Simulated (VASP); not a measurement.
# TaH: single point with PBE

Crystal: TaH.

```
Ta H
1.0
     1.71940   -1.71940   -1.75416
    -5.15819   -1.71940   -1.75416
     1.71940    5.15819   -1.75416
Ta H
4 4
Direct
  0.50000 0.50000 0.00000
  0.00000 0.50000 0.50000
  0.50000 0.00000 0.50000
  0.00000 0.00000 0.00000
  0.00000 0.62500 0.87500
  0.50000 0.62500 0.37500
  0.00000 0.12500 0.37500
  0.50000 0.12500 0.87500
```

```
Program             : VASP 6.6.1
Task                : single point
Functional          : PBE
Potentials or basis : VASP PAW PBE potentials, release 64 (Ta_pv, H)
Cutoff              : 520 eV
k mesh              : 8 × 4 × 4
Occupations         : gaussian, width 0.2 eV
Spin                : no spin polarisation
```

- Pressure: 0.4 GPa
- Band gap on the k mesh: zero (bands 24 and 25 overlap by 2.14 eV)

Forces in eV/Å, atoms in the order of the input:
```
Ta  -0.002 -0.002  0.000
Ta  -0.002 -0.002  0.000
Ta  -0.002 -0.002  0.000
Ta  -0.002 -0.002  0.000
H    0.002  0.002  0.000
H    0.002  0.002  0.000
H    0.002  0.002  0.000
H    0.002  0.002  0.000
```

Stress tensor (GPa, compression positive):
```
 0.43 -0.18 -0.10
-0.18  0.43  0.10
-0.10  0.10  0.30
```

Levels at points of the mesh, in eV from the Fermi level:
```csv
k point,band 21,band 22,band 23,band 24,band 25,band 26,band 27,band 28
"(0.00, 0.00, 0.00)",-1.67,-1.34,-0.62,-0.62,-0.16,1.82,1.93,1.93
"(0.50, 0.00, 0.00)",-1.79,-1.79,-0.76,-0.76,0.17,0.17,1.75,1.75
"(0.00, 0.50, 0.00)",-1.97,-1.97,-1.50,-1.50,1.45,1.45,1.81,1.81
"(0.50, 0.50, 0.00)",-1.97,-1.97,-0.27,-0.27,-0.13,-0.13,1.91,1.91
"(0.00, 0.50, 0.50)",-1.79,-1.79,-1.13,-1.13,1.58,1.58,1.75,1.75
"(0.50, 0.50, 0.50)",-1.67,-1.67,-1.34,1.92,1.92,2.47,2.93,2.95
```

Wall time 71 s on 1 thread of AMD EPYC 9R45 (Zen 5), on a shared host, peak memory 0.22 GiB.

Caveat: spin-orbit coupling is left out, which moves the levels of the heavy elements.
